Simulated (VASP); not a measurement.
# Ge (Im-3m) in VASP: single point with PBE

Aim: the single point of Ge with PBE.

Everything below comes from runs of VASP 6.6.1. Logs are shortened: lines on timing, memory, paths and dates and some standing lists are left out, and cuts for length are marked.

### Step 1. The cell of the first run

Symmetry: Im-3m, No. 229, cubic system. Conventional cell: a = 2.534 Å, b = 2.534 Å, c = 2.534 Å, α = 90.00°, β = 90.00°, γ = 90.00°. Within 2.9 Å of Ge (site symmetry m-3m) lie 14 Ge at 2.19 to 2.53 Å.

This isn't the form of Ge at room conditions, which is diamond.

### Step 2. Single point, PBE (8.14 Å³/atom)

Contents of INCAR:

```
SYSTEM = Ge
  PREC = Accurate
  ENCUT = 500
  EDIFF = 1E-6
  ISMEAR = -1
  SIGMA = 0.1
  LREAL = .FALSE.
  LASPH = .TRUE.
  NELM = 120
  ALGO = Normal
  ISIF = 2
  LWAVE = .FALSE.
  LCHARG = .FALSE.
  GGA = PE
  NBANDS = 13
  GGA_COMPAT = .FALSE.
```

Contents of KPOINTS:

```
regular mesh
0
G
  21 21 21
  0 0 0
```

Contents of POSCAR:

```
Ge
1.0
   -1.2672431361      1.2672431361      1.2672431361
    1.2672431361     -1.2672431361      1.2672431361
    1.2672431361      1.2672431361     -1.2672431361
Ge
1
Direct
    0.0000000000      0.0000000000      0.0000000000
```

Potentials or basis: VASP PAW PBE potentials, release 64 (Ge_d).

The run is started by

```sh
> cat potpaw_PBE.64/Ge_d/POTCAR > POTCAR
> mpirun -np 1 vasp_std > vasp.out
```

OUTCAR:

```text
SYSTEM = Ge
   PREC = Accurate
   ENCUT = 500
   EDIFF = 1E-6
   ISMEAR = -1
   LREAL = .FALSE.
   LASPH = .TRUE.
   NELM = 120
   ISIF = 2
   GGA = PE

 ion  position               nearest neighbor table
   1  0.000  0.000  0.000-

  LATTYP: Found a body centered cubic cell.
 ALAT       =     2.5344862722

  Lattice vectors:

 A1 = (  -1.2672431361,   1.2672431361,   1.2672431361)
 A2 = (   1.2672431361,  -1.2672431361,   1.2672431361)
 A3 = (   1.2672431361,   1.2672431361,  -1.2672431361)

Analysis of symmetry for initial positions (statically):
=====================================================================
 Subroutine PRICEL returns:
 Original cell was already a primitive cell.

 Routine SETGRP: Setting up the symmetry group for a
 body centered cubic supercell.

 Subroutine GETGRP returns: Found 48 space group operations
 (whereof 48 operations were pure point group operations)
 out of a pool of 48 trial point group operations.

The static configuration has the point symmetry O_h .

Analysis of symmetry for dynamics (positions and initial velocities):
=====================================================================
 Subroutine PRICEL returns:
 Original cell was already a primitive cell.

 Routine SETGRP: Setting up the symmetry group for a
 body centered cubic supercell.

 Subroutine GETGRP returns: Found 48 space group operations
 (whereof 48 operations were pure point group operations)
 out of a pool of 48 trial point group operations.

The dynamic configuration has the point symmetry O_h .

 Subroutine INISYM returns: Found 48 space group operations
 (whereof 48 operations are pure point group operations),
 and found     1 'primitive' translations

----------------------------------------------------------------------------------------

                                     Primitive cell

  volume of cell :       8.1403

  direct lattice vectors                    reciprocal lattice vectors
    -1.267243136  1.267243136  1.267243136     0.000000000  0.394557276  0.394557276
     1.267243136 -1.267243136  1.267243136     0.394557276  0.000000000  0.394557276
     1.267243136  1.267243136 -1.267243136     0.394557276  0.394557276  0.000000000

  length of vectors
     2.194929497  2.194929497  2.194929497     0.557988251  0.557988251  0.557988251

  position of ions in fractional coordinates (direct lattice)
     0.000000000  0.000000000  0.000000000

  ion indices of the primitive-cell ions
   primitive index   ion index
                 1           1

----------------------------------------------------------------------------------------

 KPOINTS: regular mesh

Automatic generation of k-mesh.
 Grid dimensions read from file:
 generate k-points for:   21   21   21

 Generating k-lattice:

  Cartesian coordinates                     Fractional coordinates (reciprocal lattice)
     0.000000000  0.018788442  0.018788442     0.047619048  0.000000000  0.000000000
     0.018788442  0.000000000  0.018788442     0.000000000  0.047619048  0.000000000
     0.018788442  0.018788442  0.000000000     0.000000000  0.000000000  0.047619048

  Length of vectors
     0.026570869  0.026570869  0.026570869

  Shift w.r.t. Gamma in fractional coordinates (k-lattice)
     0.000000000  0.000000000  0.000000000

 Subroutine IBZKPT returns following result:
 ===========================================

 Found    286 irreducible k-points:

 Following reciprocal coordinates:
            Coordinates               Weight
  0.000000  0.000000  0.000000      1.000000
  0.047619  0.000000  0.000000     12.000000
  0.095238  0.000000  0.000000     12.000000
  0.142857  0.000000  0.000000     12.000000
  0.190476  0.000000  0.000000     12.000000
  0.238095  0.000000  0.000000     12.000000
[... 16 lines left out ...]
  0.142857  0.095238 -0.000000     48.000000
  0.190476  0.095238 -0.000000     48.000000
 [... further k-points ...]
   k-points           NKPTS =    286   k-points in BZ     NKDIM =    286   number of bands    NBANDS=     13
   number of dos      NEDOS =    301   number of ions     NIONS =      1
   total plane-waves  NPLWV =   4096
   dimension x,y,z NGX =    16 NGY =   16 NGZ =   16
   dimension x,y,z NGXF=    32 NGYF=   32 NGZF=   32
   ions per type =               1
   NGX,Y,Z   is equivalent  to a cutoff of  12.12, 12.12, 12.12 a.u.
   NGXF,Y,Z  is equivalent  to a cutoff of  24.24, 24.24, 24.24 a.u.
 SYSTEM =  Ge
   PREC   = accura    normal or accurate (medium, high low for compatibility)
   ISTART =      0    job   : 0-new  1-cont  2-samecut
   ICHARG =      2    charge: 1-file 2-atom 10-const
   ISPIN  =      1    spin polarized calculation?
   LNONCOLLINEAR =      F non collinear calculations
   LSORBIT =      F    spin-orbit coupling
   LASPH  =      T    aspherical Exc in radial PAW
   ENCUT  =  500.0 eV  36.75 Ry    6.06 a.u.   4.00  4.00  4.00*2*pi/ulx,y,z
   NELM   =    120;   NELMIN=  2; NELMDL= -5     # of ELM steps
   EDIFF  = 0.1E-05   stopping-criterion for ELM
   LREAL  =      F    real-space projection
   EDIFFG = 0.1E-04   stopping-criterion for IOM
   NSW    =      0    number of steps for IOM
   IBRION =     -1    ionic relax: 0-MD 1-quasi-New 2-CG
   NFREE  =      0    steps in history (QN), initial steepest desc. (CG)
   ISIF   =      2    stress and relaxation
   ISYM   =      2    0-nonsym 1-usesym 2-fastsym
   POTIM  = 0.5000    time-step for ionic-motion
   TEBEG  =    0.0;   TEEND  =   0.0 temperature during run
   PSTRESS=    0.0 pullay stress
   NELECT =      14.0000    total number of electrons
   NUPDOWN=      -1.0000    fix difference up-down
   EMIN   =  10.00;   EMAX   =-10.00  energy-range for DOS
   EFERMI =   0.00;   METHOD = LEGACY
   ISMEAR =    -1;   SIGMA  =   0.10  broadening in eV -4-tet -1-fermi 0-gaus
   EFERMI_NEDOS =   21; number of points for ismear=-14 and -15
   IALGO  =     38    algorithm
   IMIX   =      4    mixing-type and parameters
     AMIX     =   0.40;   BMIX     =  1.00
     AMIX_MAG =   1.60;   BMIX_MAG =  1.00
  volume/ion in A,a.u.               =       8.14        54.93
  Fermi-wavevector in a.u.,A,eV,Ry     =   1.961421  3.706549 52.343976  3.847174
  Thomas-Fermi vector in A             =   2.986341
   LORBIT       =      0    0 simple, 1 ext, 2 COOP (PROOUT), +10 PAW based schemes
   GGA     = PE    functional components
   LHFCALC =     F    Hartree Fock is set to
   AEXX    =    0.0000 exact exchange contribution
   IVDW    =     0    specifies the selected vdW correction
   LEPSILON=     F    determine dielectric tensor
   LRPA    =     F    only Hartree local field effects (RPA)
 non-spin polarized calculation
  energy-cutoff  :      500.00
  volume of cell :        8.14
 maximum number of plane-waves:       228
   NGX =  7   NGY =  7   NGZ =  7

 number of electron      13.9999977 magnetization

 Free energy of the ion-electron system (eV)
  ---------------------------------------------------
  ext. energy  EPLUGINS =         0.00000000
  ---------------------------------------------------
  free energy    TOTEN  =         2.00567760 eV

  energy without entropy =        2.01465616  energy(sigma->0) =        2.01016688

 E-fermi :  20.4837     XC(G=0): -16.2955

 val. band max:       20.4021805092   @ k =   0.3333   0.1905   0.0476
 cond. band min:      20.4905511875   @ k =  -0.3810  -0.4762   0.0952
 fundamental gap:      0.0883706782
 Fermi energy:        20.4836925377

 k-point     1 :       0.0000    0.0000    0.0000
  band No.  band energies     occupation
      1      -6.3294      2.00000
      2      -6.3294      2.00000
      3      -6.3294      2.00000
      4      -5.5852      2.00000
      5      -5.5852      2.00000
      6      -3.3090      2.00000
      7      41.4969      0.00000
      8      41.4969      0.00000
      9      41.4969      0.00000
     10      43.0397      0.00000
     11      43.0397      0.00000
     12      43.0397      0.00000
     13      44.7930      0.00000

 k-point     2 :       0.0476    0.0000    0.0000
  band No.  band energies     occupation
      1      -6.3380      2.00000
      2      -6.3255      2.00000
      3      -6.3040      2.00000
      4      -5.5939      2.00000
      5      -5.5849      2.00000
      6      -3.1979      2.00000
      7      39.3989      0.00000
      8      40.7920      0.00000
      9      40.9895      0.00000
     10      41.4592      0.00000
     11      42.1108      0.00000
     12      42.5715      0.00000
     13      45.7035      0.00000

 k-point     3 :       0.0952    0.0000    0.0000
  band No.  band energies     occupation
      1      -6.3632      2.00000
      2      -6.3190      2.00000
      3      -6.2299      2.00000
      4      -5.6187      2.00000
      5      -5.5840      2.00000
      6      -2.8608      2.00000
      7      35.8255      0.00000
      8      39.3934      0.00000
      9      39.4540      0.00000
     10      39.5541      0.00000
     11      41.3965      0.00000
     12      42.7119      0.00000
     13      46.5716      0.00000
[... 305 lines left out ...]
 k-point    23 :       0.1429    0.0952   -0.0000
  band No.  band energies     occupation
      1      -6.4431      2.00000
      2      -6.3468      2.00000
      3      -5.9406      2.00000
      4      -5.6969      2.00000
      5      -5.5858      2.00000
      6      -1.1263      2.00000
      7      28.9410      0.00000
      8      31.1046      0.00000
      9      35.0347      0.00000
     10      39.6890      0.00000
     11      42.1257      0.00000
     12      43.9753      0.00000
     13      48.9726      0.00000

 k-point    24 :       0.1905    0.0952   -0.0000
  band No.  band energies     occupation
      1      -6.4962      2.00000
      2      -6.3825      2.00000
      3      -5.8018      2.00000
      4      -5.7103      2.00000
      5      -5.5799      2.00000
      6      -0.0764      2.00000
      7      25.5989      0.00000
      8      29.8042      0.00000
      9      33.7050      0.00000
     10      38.9045      0.00000
     11      42.3594      0.00000
     12      44.1237      0.00000
     13      51.3228      0.00000

 [... further k-points ...]

------------------------ aborting loop because EDIFF is reached ----------------------------------------

  FORCE on cell =-STRESS in cart. coord.  units (eV):
  Direction    XX          YY          ZZ          XY          YZ          ZX
  --------------------------------------------------------------------------------------
  -------------------------------------------------------------------------------------
  Total       20.1266847     20.1266847     20.1266847     -0.0000000     -0.0000000      0.0000000
  in kB     3961.3479517   3961.3479517   3961.3479517     -0.0000000     -0.0000000      0.0000000
  external PRESSURE =    3961.3479517 kB  Pullay stress =       0.0000000 kB

 VOLUME and BASIS-vectors are now :
 -----------------------------------------------------------------------------
  energy-cutoff  :      500.00
  volume of cell :        8.14
      direct lattice vectors                 reciprocal lattice vectors
    -1.267243136  1.267243136  1.267243136     0.000000000  0.394557276  0.394557276
     1.267243136 -1.267243136  1.267243136     0.394557276  0.000000000  0.394557276
     1.267243136  1.267243136 -1.267243136     0.394557276  0.394557276  0.000000000

 POSITION                                       TOTAL-FORCE (eV/Angst)
 -----------------------------------------------------------------------------------
      0.00000      0.00000      0.00000         0.000000     -0.000000      0.000000
 -----------------------------------------------------------------------------------
    total drift:                                0.000000      0.000000      0.000000

  FREE ENERGIE OF THE ION-ELECTRON SYSTEM (eV)
  ---------------------------------------------------
  free  energy   TOTEN  =         2.0056775966 eV

  energy  without entropy=        2.0146561596  energy(sigma->0) =        2.01016688
```

It took 20 s on 1 thread of AMD EPYC 7R43 (Zen 3), shared host; peak memory 0.1 GiB.

What came out:

* Free energy: 2.0057 eV
* Pressure: 396.1 GPa
* Band gap on the k mesh: zero (bands 7 and 8 overlap by 26.47 eV)

Caveat: the cell stands under pressure.

The gap in the log of VASP goes by the Fermi energy; the results here count the filled bands.